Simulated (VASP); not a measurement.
Input of a VASP 6.6.1 run:

INCAR

```
ALGO = Normal
EDIFF = 1E-6
ENCUT = 520
GGA = PE
ISIF = 2
ISMEAR = -1
LASPH = True
LCHARG = False
LREAL = False
LWAVE = False
NBANDS = 12
NELM = 60
PREC = Accurate
SIGMA = 0.05
```

Contents of KPOINTS:

```
k-points
0
Gamma
  15 15 15
```

POSCAR

```
In
1.0
    0.0000000000      2.4154132613      2.4154132613
    2.4154132613      0.0000000000      2.4154132613
    2.4154132613      2.4154132613      0.0000000000
In
1
Direct
    0.0000000000      0.0000000000      0.0000000000
```

Potentials or basis: VASP PAW PBE potentials, release 64 (In_d).

Launch:

```console
$ cat potpaw_PBE.64/In_d/POTCAR > POTCAR
$ mpirun -np 1 vasp_std > vasp.out
```

Q: What does it give for the pressure?

A: -0.8 GPa.

Timing: the PBE single point behind this took 55 s of wall time on one MPI rank of Intel Xeon Platinum 8259CL (Skylake/Cascade Lake). The host was shared, so the time is rough.
